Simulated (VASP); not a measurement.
Here is a VASP 6.6.1 calculation.

The input INCAR:

```
SYSTEM = SrTiO3
ALGO     = Normal         ! electronic algorithm
EDIFF    = 1E-7           ! SCF threshold, eV
ENCUT    = 520            ! plane-wave cutoff, eV
GGA      = PS             ! functional
ISIF     = 2              ! what is computed and relaxed
ISMEAR   = 0              ! smearing method
LASPH    = .True.         ! aspherical terms in the spheres
LCHARG   = .False.        ! write CHGCAR
LREAL    = .False.        ! projectors in reciprocal space
LWAVE    = .False.        ! write WAVECAR
NBANDS   = 51             ! bands
NELM     = 60             ! most SCF steps
PREC     = Accurate       ! precision mode
SIGMA    = 0.02           ! smearing width, eV
```

The input KPOINTS:

```
k-points
0
Gamma
  8 8 8
  0 0 0
```

Contents of POSCAR:

```
SrTiO3
1.0
   -2.7435446935      2.7435446935      3.9043132976
    2.7435446935     -2.7435446935      3.9043132976
    2.7435446935      2.7435446935     -3.9043132976
Sr Ti O
2 2 6
Direct
    0.7500000000      0.2500000000      0.5000000000
    0.2500000000      0.7500000000      0.5000000000
    0.0000000000      0.0000000000      0.0000000000
    0.5000000000      0.5000000000      0.0000000000
    0.2500000000      0.2500000000      0.0000000000
    0.7500000000      0.7500000000      0.0000000000
    0.7253545269      0.2253545269      0.9507090539
    0.2253545269      0.2746454731      0.5000000000
    0.2746454731      0.7746454731      0.0492909461
    0.7746454731      0.7253545269      0.5000000000
```

Potentials or basis: VASP PAW PBE potentials, release 64 (Sr_sv, Ti_sv, O).

Run with:

```console
$ cat potpaw_PBE.64/Sr_sv/POTCAR potpaw_PBE.64/Ti_sv/POTCAR potpaw_PBE.64/O/POTCAR > POTCAR
$ mpirun -np 1 vasp_std > vasp.out
```

(1) Predict the pressure.

(2) What does it give for the band gap on the k mesh?

Results:

(1) 0.7 GPa.

(2) 1.94 eV (least direct gap 1.95 eV).

Caveat: the PAW data sets were made with another functional, which shifts forces and pressure a little.

Timing: the PBEsol single point behind this (10 atoms in its input) took 9.9 min (wall time) on one MPI rank of Intel Xeon Platinum 8488C (Sapphire Rapids). The host was shared with other jobs, which can slow a run.
